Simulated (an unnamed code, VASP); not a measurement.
## GeSeO in VASP and in the unnamed code

The input POSCAR:

```
GeSeO
1.0
    3.2470622747      0.0000000000      0.0000000000
   -1.6235311373      2.8120384176      0.0000000000
    0.0000000000      0.0000000000     28.8412363048
Ge O Se
1 1 1
Direct
    0.0000000000      0.0000000000      0.3205329499
    0.3333333333      0.6666666667      0.3506166888
    0.6666666667      0.3333333333      0.2650099528
```

INCAR.step1

```
SYSTEM = GeSeO
ALGO = Normal
DIPOL = 0.5 0.5 0.312
EDIFF = 1E-4
ENCUT = 520
GGA = PE
IDIPOL = 3
ISMEAR = -1
LASPH = .True.
LCHARG = .False.
LDIPOL = .True.
LREAL = .False.
LWAVE = .True.
NBANDS = 20
NELM = 60
PREC = Accurate
SIGMA = 0.02
```

The input INCAR.step2:

```
SYSTEM = GeSeO
ALGO = Normal
DIPOL = 0.5 0.5 0.312
EDIFF = 1E-6
ENCUT = 520
IDIPOL = 3
ISIF = 2
ISMEAR = -1
ISTART = 1
LASPH = .True.
LCHARG = .False.
LDIPOL = .True.
LMIXTAU = .True.
LREAL = .False.
LWAVE = .False.
METAGGA = R2SCAN
NBANDS = 20
NELM = 60
PREC = Accurate
SIGMA = 0.02
```

Contents of KPOINTS:

```
k-points
0
Gamma
  12 12 1
  0 0 0
```

Input for the unnamed code:

```yaml
crystal:
  lattice:
    - [3.2470622747, 0.0, 0.0]
    - [-1.6235311373, 2.8120384176, 0.0]
    - [0.0, 0.0, 28.8412363048]
  atoms:
    - { symbol: Ge, position: [0.0, 0.0, 0.3205329499] }
    - { symbol: O, position: [0.3333333333, 0.6666666667, 0.3506166888] }
    - { symbol: Se, position: [0.6666666667, 0.3333333333, 0.2650099528] }
  periodic: [true, true, false]
kpoints:
  mp_grid: { grid: [12, 12, 1] }
  band_path:
    path: [[0.0, 0.0, 0.0], [0.5, 0.0, 0.0], [0.3333333333, 0.3333333333, 0.0]]
    npoints: 1
hamiltonian:
  xc: r2scan
scf:
  occupations: { method: fermi_dirac, width: 0.02 }
  n_extra_bands: 4
output:
  forces: true
  stress: true
  eigenvalues: true
```

Alike in both runs: task single point; functional r2SCAN; k mesh 12 × 12 × 1; occupations fermi-dirac, width 0.02 eV; no spin polarisation.

|  | VASP | unnamed code |
| --- | --- | --- |
| version | VASP 6.6.1 | unnamed code |
| potentials or method | VASP PAW PBE potentials, release 64 (Ge_d, O, Se) | plane waves, PAW |
| plane-wave cutoff (eV) | 520 | 500 |
| valence electrons in the cell | 26 | 36 |

VASP gave:

- rms of the force components (eV/Å): 0.011

Problem. Which values does the unnamed code return?

Solution. rms of the force components (eV/Å): 0.000.

VASP's potentials were made for PBE, not for r2SCAN. Atom by atom the forces differ by 0.011 eV/Å (rms over components). VASP's potentials hold 26 valence electrons a cell and the unnamed code's 36, so a difference there can come from the potentials and not from the codes.

Cost of the runs:

|  | VASP | unnamed code |
| --- | --- | --- |
| wall time | not given | 16 s |
| run on | 1 core | 2 threads |
| processor | Intel Xeon Platinum 8559C (Emerald Rapids) | Arm Neoverse V2 |
| launch command | `mpirun -np 1 vasp_std > vasp.out` | `dft run input.yaml --threads 2 --pin off --max-ram 2764MiB --backend cpu --events-out ev --progress --plain --runs-dir out` |

Each run was timed once on a host shared with other jobs, which can slow it. A time includes anything else that the run computed. The unnamed code was a development build.
